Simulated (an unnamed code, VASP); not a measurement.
Two plane-wave programs on Si5Ge

Contents of INCAR:

```
PREC = Accurate
ENCUT = 600
EDIFF = 1E-6
ISMEAR = 0
SIGMA = 0.1
LREAL = F
LASPH = T
NELM = 80
ALGO = Normal
ISIF = 3
LWAVE = F
LCHARG = F
GGA = PE
IBRION = 2
NSW = 90
EDIFFG = -0.04
```

File KPOINTS:

```
Automatic mesh
0
Gamma
  4 4 6
```

POSCAR

```
Si5Ge
1.0
    5.5428971500      0.0000000000      0.0000000000
    0.0000000000      5.5428971500      0.0000000000
    0.0000000000      0.0000000000      3.7052552400
Si Ge
5 1
Direct
    0.7672436800      0.2327563200      0.5000000000
    0.2327563200      0.7672436800      0.5000000000
    0.7672436800      0.7672436800      0.5000000000
    0.2327563200      0.2327563200      0.5000000000
    0.0000000000      0.0000000000      0.5000000000
    0.0000000000      0.0000000000      0.0000000000
```

Input for the unnamed code:

```yaml
crystal:
  lattice:
    - [5.54289715, 0.0, 0.0]
    - [0.0, 5.54289715, 0.0]
    - [0.0, 0.0, 3.70525524]
  atoms:
    - { symbol: Si, position: [0.76724368, 0.23275632, 0.5] }
    - { symbol: Si, position: [0.23275632, 0.76724368, 0.5] }
    - { symbol: Si, position: [0.76724368, 0.76724368, 0.5] }
    - { symbol: Si, position: [0.23275632, 0.23275632, 0.5] }
    - { symbol: Si, position: [0.0, 0.0, 0.5] }
    - { symbol: Ge, position: [0.0, 0.0, 0.0] }
basis:
  ecutwfc: 420
kpoints:
  mp_grid: { grid: [4, 4, 6] }
hamiltonian:
  xc: pbe
scf:
  occupations: { method: gaussian, width: 0.1 }
  lower_state_search: "off"
output:
  forces: true
  stress: true
  eigenvalues: true
relax:
  adjacent_minimum: "off"
  f_tol: 0.04
  max_steps: 70
  cell: { stress_tol: 0.4 }
```

Alike in both runs: task relaxation of cell and atoms; functional PBE; k mesh 4 × 4 × 6; occupations gaussian, width 0.1 eV; no spin polarisation.

|  | VASP | unnamed code |
| --- | --- | --- |
| version | VASP 6.6.1 | unnamed code |
| potentials or method | VASP PAW PBE potentials, release 64 (Si, Ge_d) | scalar-relativistic, plane waves, PAW |
| plane-wave cutoff (eV) | 600 | 420 |
| valence electrons in the cell | 34 | 34 |

|  | VASP | unnamed code | unnamed code less VASP |
| --- | --- | --- | --- |
| gap on the k mesh at the Fermi level, each at its own relaxed structure (eV) | none | none | - |
| relaxed volume (Å³/atom) | 26.29 | 26.17 | -0.112 |
| relaxed length of the cell vector where the two differ most in proportion (Å) | 4.877 | 4.864 | -0.0129 |

A gap of «none» marks a metal or a gap that the smearing closes.

Noted on VASP's run: the volume moved by over 15 %.

Time and hardware:

- unnamed code: 46 s of wall time on 1 thread of an Intel Xeon Platinum 8488C (Sapphire Rapids), started by `dft run input.yaml --threads 1 --pin off --max-ram 2560MiB --backend cpu --events-out ev --progress --plain --runs-dir out`.

Each run was timed once on a host shared with other jobs, which can slow it. The unnamed code's time covers its whole relaxation, of 11 steps. The unnamed code was a development build.
